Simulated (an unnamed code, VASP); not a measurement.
# One calculation of SrO, two programs

File INCAR:

```
PREC = Accurate
ENCUT = 520
EDIFF = 1E-6
ISMEAR = 0
SIGMA = 0.01
LREAL = False
LASPH = True
NELM = 150
ALGO = Normal
ISIF = 2
LWAVE = False
LCHARG = False
MAGMOM = 0 0 0 0 0 0
LORBIT = 11
LSORBIT = True
GGA_COMPAT = False
LORBMOM = True
GGA = PE
NBANDS = 28
```

Contents of KPOINTS:

```
Automatic mesh
0
Gamma
  8 8 8
```

Contents of POSCAR:

```
SrO
1.0
    3.1028650670      0.0000000000      0.0000000000
    0.0000000000      3.1028650670      0.0000000000
    0.0000000000      0.0000000000      3.1028650670
Sr O
1 1
Direct
    0.0000000000      0.0000000000      0.0000000000
    0.5000000000      0.5000000000      0.5000000000
```

Input for the unnamed code:

```yaml
crystal:
  lattice:
    - [3.102865067, 0.0, 0.0]
    - [0.0, 3.102865067, 0.0]
    - [0.0, 0.0, 3.102865067]
  atoms:
    - { symbol: Sr, position: [0.0, 0.0, 0.0] }
    - { symbol: O, position: [0.5, 0.5, 0.5] }
kpoints:
  mp_grid: { grid: [8, 8, 8] }
  band_path:
    path:
      - [0.0, 0.0, 0.0]
      - [0.0, 0.5, 0.0]
      - [0.5, 0.5, 0.0]
      - [0.5, 0.5, 0.5]
      - [0.0, 0.5, 0.5]
    npoints: 1
hamiltonian:
  xc: pbe
scf:
  occupations: { method: fixed }
  n_extra_bands: 8
magnetization:
  noncollinear: true
  spin_orbit: true
output:
  forces: true
  stress: true
  eigenvalues: true
```

Alike in both runs: task single point; functional PBE; k mesh 8 × 8 × 8; non-collinear spin, spin-orbit coupling.

```csv
,VASP,unnamed code
version,VASP 6.6.1,unnamed code
potentials or method,"VASP PAW PBE potentials, release 64 (Sr_sv, O)","plane waves, PAW"
plane-wave cutoff (eV),520,420
occupations,"gaussian, width 0.01 eV",fixed
valence electrons in the cell,16,16
```

```tsv
	VASP	unnamed code	unnamed code less VASP
pressure (GPa)	3.6	2.8	-0.81
```

Time and hardware:

|  | unnamed code | VASP |
| --- | --- | --- |
| wall time | 3 s | not given |
| run on | 2 threads | 1 core |
| processor | Arm Neoverse V2 | Intel Xeon Platinum 8259CL (Skylake/Cascade Lake) |
| launch command | `dft run input.yaml --threads 2 --pin off --max-ram 2211MiB --backend cpu --events-out ev --progress --plain --runs-dir out` | `mpirun -np 1 vasp_ncl > vasp.out` |

Each time is that of a single run on a host shared with other jobs, which can slow it. A time includes anything else that the run computed. The unnamed code was a development build. These times show the scale of the cost.
